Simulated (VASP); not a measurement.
Input of a VASP 6.6.1 run:

The input INCAR:

```
SYSTEM = InSb
ALGO = Normal
EDIFF = 1E-7
ENCUT = 520
GGA = PE
ISIF = 2
ISMEAR = 0
LASPH = .True.
LCHARG = .False.
LREAL = .False.
LWAVE = .False.
NBANDS = 16
NELM = 80
PREC = Accurate
SIGMA = 0.15
```

The input KPOINTS:

```
k-points
0
Gamma
  20 10 20
  0 0 0
```

File POSCAR:

```
InSb
1.0
    3.2455756195      0.0000000000      0.0000000000
    0.0000000000      6.5455174966      0.0000000000
    0.0000000000      0.0000000000      2.9362114208
In Sb
1 1
Direct
    0.0000000000      0.0000000000      0.1245711321
    0.0000000000      0.5000000000      0.1254288679
```

Potentials or basis: VASP PAW PBE potentials, release 64 (In_d, Sb).

Run with:

```sh
$ cat potpaw_PBE.64/In_d/POTCAR potpaw_PBE.64/Sb/POTCAR > POTCAR
$ mpirun -np 1 vasp_std > vasp.out
```

Estimate the pressure.

-0.8 GPa.

Predict the band gap on the k mesh.

zero (bands 9 and 10 overlap by 4.91 eV).

Stress tensor (GPa, compression positive):
```
-3.64  0.00  0.00
 0.00 -3.62  0.00
 0.00  0.00  4.94
```

Caveat: the cell differs from its parent crystal (strain +0.050 along x and y, -0.050 along z); spin-orbit coupling is left out, which moves the levels of the heavy elements.

The PBE single point behind this (2 atoms in its input) took 8.5 min of wall time on one MPI rank of Intel Xeon 8259CL. The host was shared with other jobs.
